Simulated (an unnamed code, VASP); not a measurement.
**Two plane-wave programs on Ni**

```
Ni
1.0
     2.48804    0.00000    0.00000
     0.00000    3.51862    0.00000
     0.00000    0.00000   22.22010
Ni
6
Direct
  0.25000 0.25000 0.36474
  0.75000 0.75000 0.41503
  0.25000 0.25000 0.47193
  0.75000 0.75000 0.52807
  0.25000 0.25000 0.58497
  0.75000 0.75000 0.63526
```

Alike in both runs: functional PBE; k mesh 15 × 10 × 1; occupations fermi-dirac, width 0.05 eV; collinear spin.

The unnamed code relaxed the structure, and its values are those at the end. VASP's run is a single point on that final structure, the one shown.

```csv
,VASP,unnamed code
version,VASP 6.6.1,unnamed code
potentials or method,"VASP PAW PBE potentials, release 64 (Ni)","PAW with the unnamed code's default frozen-core files, scalar-relativistic"
plane-wave cutoff (eV),520,420
valence electrons in the cell,60,108
```

|  | VASP | unnamed code | unnamed code less VASP |
| --- | --- | --- | --- |
| rms of the force components (eV/Å) | 0.004 | 0.000 | -0.0030 |
| net moment per atom (μB) | 0.68 | 0.68 | +0.008 |
| size of the moment on the site where the two differ most (μB) | 0.64 | 0.68 | +0.041 |

Site moments also hang on the region over which each program counts them. With one functional, cell and mesh, what is left measures potentials, basis and numerics. VASP's potentials hold 60 valence electrons a cell and the unnamed code's 108, so a difference there can come from the potentials and not from the codes. The unnamed code's warnings: stress scf threshold loose.

How long it took:

- unnamed code: 176 s of wall time on 3 threads of an Intel Xeon 6975P-C (Granite Rapids), started by `dft run input.yaml --threads 3 --pin off --max-ram 9216MiB --backend cpu --events-out ev --progress --plain --runs-dir out`.

Each time is that of a single run on a shared host, so it is rough. The unnamed code's time covers its whole relaxation, of 5 steps. The unnamed code was a development build. These times show the scale of the cost.
